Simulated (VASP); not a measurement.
A run of VASP 6.6.1 is set up as follows.

Contents of INCAR:

```
SYSTEM = LiMg3
  PREC = Accurate
  ENCUT = 750
  EDIFF = 1E-6
  ISMEAR = 0
  SIGMA = 0.1
  LREAL = .False.
  LASPH = .True.
  NELM = 120
  ALGO = Normal
  ISIF = 2
  LWAVE = .False.
  LCHARG = .False.
  GGA = CA
  NBANDS = 12
  GGA_COMPAT = .False.
```

Contents of KPOINTS:

```
regular mesh
0
Gamma
  4 4 4
  0 0 0
```

File POSCAR:

```
LiMg3
1.0
    4.4110690000      0.0000000000      0.0000000000
    0.0000000000      4.4110690000      0.0000000000
    0.0000000000      0.0000000000      4.4110690000
Li Mg
1 3
Direct
    0.0000000000      0.0000000000      0.0000000000
    0.5000000000      0.5000000000      0.0000000000
    0.5000000000      0.0000000000      0.5000000000
    0.0000000000      0.5000000000      0.5000000000
```

Potentials or basis: VASP PAW LDA potentials, release 64 (Li_sv, Mg).

Run with:

```bash
$ cat potpaw_LDA.64/Li_sv/POTCAR potpaw_LDA.64/Mg/POTCAR > POTCAR
$ mpirun -np 1 vasp_std > vasp.out
```

Task: Estimate the band gap on the k mesh.

Result: Zero (an odd number of electrons rules out a gap without spin polarisation).

Task: Estimate the pressure.

Result: -2.0 GPa.

Run time: the LDA single point behind this (4 atoms in its input) took 11 s of wall time on one MPI rank of Intel Xeon (Emerald Rapids). The host was shared, so the time is rough.
